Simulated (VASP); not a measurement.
# Al (Immm) in VASP: single point with PBEsol

Aim: the single point of Al with PBEsol.

Everything below comes from runs of VASP 6.6.1. Logs are shortened: lines on timing, memory, paths and dates and some standing lists are left out, and cuts for length are marked.

### 1 The cell of the first run

The structure is orthorhombic, space group Immm (No. 71). The conventional cell has a = 3.020 Å, b = 3.213 Å, c = 3.406 Å, α = 90.00°, β = 90.00°, γ = 90.00°. Within 3.7 Å of Al (site symmetry mmm) lie 14 Al at 2.79 to 3.41 Å.

### 2 Single point, PBEsol (strain -0.0600 x Voigt [1, -1, 0, 0, 0, 0])

The input, INCAR:

```
SYSTEM = Al
PREC = Accurate ; ENCUT = 520
EDIFF = 1E-6 ; ISMEAR = 0
SIGMA = 0.15 ; LREAL = .FALSE.
LASPH = .TRUE. ; NELM = 100
ALGO = Fast ; ISIF = 2
LWAVE = .FALSE. ; LCHARG = .FALSE.
GGA = PS ; NBANDS = 8
```

The input, KPOINTS:

```
Automatic mesh
0
G
  26 26 26
  0 0 0
```

The input, POSCAR:

```
Al
1.0
   -1.5100526637      1.7028253441      1.6064390039
    1.5100526637     -1.7028253441      1.6064390039
    1.5100526637      1.7028253441     -1.6064390039
Al
1
Direct
    0.0000000000      0.0000000000      0.0000000000
```

Potentials or basis: VASP PAW PBE potentials, release 64 (Al).

Started as:

```sh
$ cat potpaw_PBE.64/Al/POTCAR > POTCAR
$ mpirun -np 1 vasp_std > vasp.out
```

OUTCAR:

```text
SYSTEM = Al
   PREC = Accurate
   ENCUT = 520
   EDIFF = 1E-6
   ISMEAR = 0
   LREAL = .FALSE.
   LASPH = .TRUE.
   NELM = 100
   ISIF = 2
   GGA = PS

 ion  position               nearest neighbor table
   1  0.000  0.000  0.000-

  LATTYP: Found a body centered orthorhombic cell.
 ALAT       =     3.0201053274
 B/A-ratio  =     1.0638297872
 C/A-ratio  =     1.1276595744

  Lattice vectors:

 A1 = (  -1.5100526637,  -1.7028253441,   1.6064390039)
 A2 = (   1.5100526637,  -1.7028253441,  -1.6064390039)
 A3 = (   1.5100526637,   1.7028253441,   1.6064390039)

Analysis of symmetry for initial positions (statically):
=====================================================================
 Subroutine PRICEL returns:
 Original cell was already a primitive cell.

 Routine SETGRP: Setting up the symmetry group for a
 body centered orthorhombic supercell.

 Subroutine GETGRP returns: Found  8 space group operations
 (whereof  8 operations were pure point group operations)
 out of a pool of  8 trial point group operations.

The static configuration has the point symmetry D_2h.

Analysis of symmetry for dynamics (positions and initial velocities):
=====================================================================
 Subroutine PRICEL returns:
 Original cell was already a primitive cell.

 Routine SETGRP: Setting up the symmetry group for a
 body centered orthorhombic supercell.

 Subroutine GETGRP returns: Found  8 space group operations
 (whereof  8 operations were pure point group operations)
 out of a pool of  8 trial point group operations.

The dynamic configuration has the point symmetry D_2h.

 Subroutine INISYM returns: Found  8 space group operations
 (whereof  8 operations are pure point group operations),
 and found     1 'primitive' translations

----------------------------------------------------------------------------------------

                                     Primitive cell

  volume of cell :      16.5229

  direct lattice vectors                    reciprocal lattice vectors
    -1.510052664  1.702825344  1.606439004     0.000000000  0.293629644  0.311247423
     1.510052664 -1.702825344  1.606439004     0.331114280  0.000000000  0.311247423
     1.510052664  1.702825344 -1.606439004     0.331114280  0.293629644  0.000000000

  length of vectors
     2.785770894  2.785770894  2.785770894     0.427894060  0.454435501  0.442555120

  position of ions in fractional coordinates (direct lattice)
     0.000000000  0.000000000  0.000000000

  ion indices of the primitive-cell ions
   primitive index   ion index
                 1           1

----------------------------------------------------------------------------------------

 KPOINTS: Automatic mesh

Automatic generation of k-mesh.
 Grid dimensions read from file:
 generate k-points for:   26   26   26

 Generating k-lattice:

  Cartesian coordinates                     Fractional coordinates (reciprocal lattice)
     0.000000000  0.011293448  0.011971055     0.038461538  0.000000000  0.000000000
     0.012735165  0.000000000  0.011971055     0.000000000  0.038461538  0.000000000
     0.012735165  0.011293448  0.000000000     0.000000000  0.000000000  0.038461538

  Length of vectors
     0.016457464  0.017478288  0.017021351

  Shift w.r.t. Gamma in fractional coordinates (k-lattice)
     0.000000000  0.000000000  0.000000000

 Subroutine IBZKPT returns following result:
 ===========================================

 Found   2471 irreducible k-points:

 Following reciprocal coordinates:
            Coordinates               Weight
  0.000000  0.000000  0.000000      1.000000
  0.038462  0.000000 -0.000000      4.000000
  0.076923  0.000000 -0.000000      4.000000
  0.115385  0.000000 -0.000000      4.000000
  0.153846  0.000000 -0.000000      4.000000
  0.192308  0.000000 -0.000000      4.000000
[... 16 lines left out ...]
  0.307692  0.038462  0.000000      8.000000
  0.346154  0.038462  0.000000      8.000000
 [... further k-points ...]
   k-points           NKPTS =   2471   k-points in BZ     NKDIM =   2471   number of bands    NBANDS=      8
   number of dos      NEDOS =    301   number of ions     NIONS =      1
   total plane-waves  NPLWV =  13824
   dimension x,y,z NGX =    24 NGY =   24 NGZ =   24
   dimension x,y,z NGXF=    48 NGYF=   48 NGZF=   48
   ions per type =               1
   NGX,Y,Z   is equivalent  to a cutoff of  14.32, 14.32, 14.32 a.u.
   NGXF,Y,Z  is equivalent  to a cutoff of  28.64, 28.64, 28.64 a.u.
 SYSTEM =  Al
   PREC   = accura    normal or accurate (medium, high low for compatibility)
   ISTART =      0    job   : 0-new  1-cont  2-samecut
   ICHARG =      2    charge: 1-file 2-atom 10-const
   ISPIN  =      1    spin polarized calculation?
   LNONCOLLINEAR =      F non collinear calculations
   LSORBIT =      F    spin-orbit coupling
   LASPH  =      T    aspherical Exc in radial PAW
   ENCUT  =  520.0 eV  38.22 Ry    6.18 a.u.   5.18  5.18  5.18*2*pi/ulx,y,z
   NELM   =    100;   NELMIN=  2; NELMDL= -5     # of ELM steps
   EDIFF  = 0.1E-05   stopping-criterion for ELM
   LREAL  =      F    real-space projection
   EDIFFG = 0.1E-04   stopping-criterion for IOM
   NSW    =      0    number of steps for IOM
   IBRION =     -1    ionic relax: 0-MD 1-quasi-New 2-CG
   NFREE  =      0    steps in history (QN), initial steepest desc. (CG)
   ISIF   =      2    stress and relaxation
   ISYM   =      2    0-nonsym 1-usesym 2-fastsym
   POTIM  = 0.5000    time-step for ionic-motion
   TEBEG  =    0.0;   TEEND  =   0.0 temperature during run
   PSTRESS=    0.0 pullay stress
   NELECT =       3.0000    total number of electrons
   NUPDOWN=      -1.0000    fix difference up-down
   EMIN   =  10.00;   EMAX   =-10.00  energy-range for DOS
   EFERMI =   0.00;   METHOD = LEGACY
   ISMEAR =     0;   SIGMA  =   0.15  broadening in eV -4-tet -1-fermi 0-gaus
   EFERMI_NEDOS =   21; number of points for ismear=-14 and -15
   IALGO  =     68    algorithm
   IMIX   =      4    mixing-type and parameters
     AMIX     =   0.40;   BMIX     =  1.00
     AMIX_MAG =   1.60;   BMIX_MAG =  1.00
  volume/ion in A,a.u.               =      16.52       111.50
  Fermi-wavevector in a.u.,A,eV,Ry     =   0.927014  1.751803 11.692242  0.859356
  Thomas-Fermi vector in A             =   2.053039
   LORBIT       =      0    0 simple, 1 ext, 2 COOP (PROOUT), +10 PAW based schemes
   GGA     = PS    functional components
   LHFCALC =     F    Hartree Fock is set to
   AEXX    =    0.0000 exact exchange contribution
   IVDW    =     0    specifies the selected vdW correction
   LEPSILON=     F    determine dielectric tensor
   LRPA    =     F    only Hartree local field effects (RPA)
 non-spin polarized calculation
 RMM-DIIS sequential band-by-band and
 Gauss-broadening in eV      SIGMA  =   0.15
  energy-cutoff  :      520.00
  volume of cell :       16.52
 maximum number of plane-waves:       458
 NGX is ok and might be reduce to    24

 number of electron       3.0000000 magnetization

 Free energy of the ion-electron system (eV)
  ---------------------------------------------------
  ext. energy  EPLUGINS =         0.00000000
  ---------------------------------------------------
  free energy    TOTEN  =        -4.00912527 eV

  energy without entropy =       -4.00454377  energy(sigma->0) =       -4.00683452

 E-fermi :   7.9251     XC(G=0): -10.2544

 val. band max:        7.9245272334   @ k =   0.4615  -0.3077   0.2308
 cond. band min:       7.9311652729   @ k =  -0.2308  -0.3462   0.0769
 fundamental gap:      0.0066380394
 Fermi energy:         7.9250957832

 k-point     1 :       0.0000    0.0000    0.0000
  band No.  band energies     occupation
      1      -3.1826      2.00000
      2      19.8670      0.00000
      3      21.4318      0.00000
      4      21.8861      0.00000
      5      21.9710      0.00000
      6      22.6684      0.00000
      7      22.7758      0.00000
      8      23.2366      0.00000

 k-point     2 :       0.0385    0.0000   -0.0000
  band No.  band energies     occupation
      1      -3.1426      2.00000
      2      19.2738      0.00000
      3      21.1961      0.00000
      4      21.8284      0.00000
      5      21.9927      0.00000
      6      22.3635      0.00000
      7      23.0123      0.00000
      8      23.6821      0.00000

 k-point     3 :       0.0769    0.0000   -0.0000
  band No.  band energies     occupation
      1      -3.0223      2.00000
      2      18.0049      0.00000
      3      20.6920      0.00000
      4      21.6212      0.00000
      5      21.8624      0.00000
      6      22.1634      0.00000
      7      23.2668      0.00000
      8      24.4718      0.00000

 k-point     4 :       0.1154    0.0000   -0.0000
  band No.  band energies     occupation
      1      -2.8223      2.00000
      2      16.5348      0.00000
      3      20.1356      0.00000
      4      21.2857      0.00000
      5      21.4077      0.00000
      6      22.2693      0.00000
      7      23.3997      0.00000
      8      24.2092      0.00000

 k-point     5 :       0.1538    0.0000   -0.0000
  band No.  band energies     occupation
      1      -2.5426      2.00000
      2      15.0211      0.00000
      3      19.6023      0.00000
      4      20.6875      0.00000
      5      21.1676      0.00000
      6      22.2093      0.00000
      7      23.4670      0.00000
      8      24.0595      0.00000
[... 177 lines left out ...]
 k-point    22 :       0.2692    0.0385   -0.0000
  band No.  band energies     occupation
      1      -0.8942      2.00000
      2       9.9441      0.00000
      3      17.8810      0.00000
      4      18.2430      0.00000
      5      20.8705      0.00000
      6      21.0612      0.00000
      7      23.6839      0.00000
      8      26.2206      0.00000

 k-point    23 :       0.3077    0.0385    0.0000
  band No.  band energies     occupation
      1      -0.2620      2.00000
      2       8.6177      0.00000
      3      17.5091      0.00000
      4      17.9495      0.00000
      5      20.6220      0.00000
      6      20.8192      0.00000
      7      23.9966      0.00000
      8      26.9020      0.00000

 k-point    24 :       0.3462    0.0385    0.0000
  band No.  band energies     occupation
      1       0.4458      2.00000
      2       7.3533      2.00000
      3      17.1935      0.00000
      4      17.7298      0.00000
      5      20.3259      0.00000
      6      20.6937      0.00000
      7      24.4165      0.00000
      8      27.6177      0.00000

 [... further k-points ...]

------------------------ aborting loop because EDIFF is reached ----------------------------------------

  FORCE on cell =-STRESS in cart. coord.  units (eV):
  Direction    XX          YY          ZZ          XY          YZ          ZX
  --------------------------------------------------------------------------------------
  -------------------------------------------------------------------------------------
  Total       -0.1456208      0.2402264     -0.0387725      0.0000000      0.0000000      0.0000000
  in kB      -14.1204137     23.2940456     -3.7596579      0.0000000      0.0000000      0.0000000
  external PRESSURE =       1.8046580 kB  Pullay stress =       0.0000000 kB

 VOLUME and BASIS-vectors are now :
 -----------------------------------------------------------------------------
  energy-cutoff  :      520.00
  volume of cell :       16.52
      direct lattice vectors                 reciprocal lattice vectors
    -1.510052664  1.702825344  1.606439004     0.000000000  0.293629644  0.311247423
     1.510052664 -1.702825344  1.606439004     0.331114280  0.000000000  0.311247423
     1.510052664  1.702825344 -1.606439004     0.331114280  0.293629644  0.000000000

 POSITION                                       TOTAL-FORCE (eV/Angst)
 -----------------------------------------------------------------------------------
      0.00000      0.00000      0.00000         0.000000     -0.000000     -0.000000
 -----------------------------------------------------------------------------------
    total drift:                                0.000000      0.000000      0.000000

  FREE ENERGIE OF THE ION-ELECTRON SYSTEM (eV)
  ---------------------------------------------------
  free  energy   TOTEN  =        -4.0091252723 eV

  energy  without entropy=       -4.0045437725  energy(sigma->0) =       -4.00683452
```

Run time: 4.2 min. Hardware: 1 thread of AMD EPYC 9755, shared host; peak memory 0.35 GiB.

What came out:

```yaml
Free_energy: -4.0091 eV
Pressure: 0.2 GPa
Band_gap_on_the_k_mesh: zero (an odd number of electrons rules out a gap without spin polarisation)
```

Stress tensor (GPa, compression positive):
```
-1.41  0.00  0.00
 0.00  2.33  0.00
 0.00  0.00 -0.38
```

Caveat: the cell differs from its parent crystal (strain -0.0600 x Voigt [1, -1, 0, 0, 0, 0]); the PAW data sets were made with another functional, which shifts forces and pressure a little.
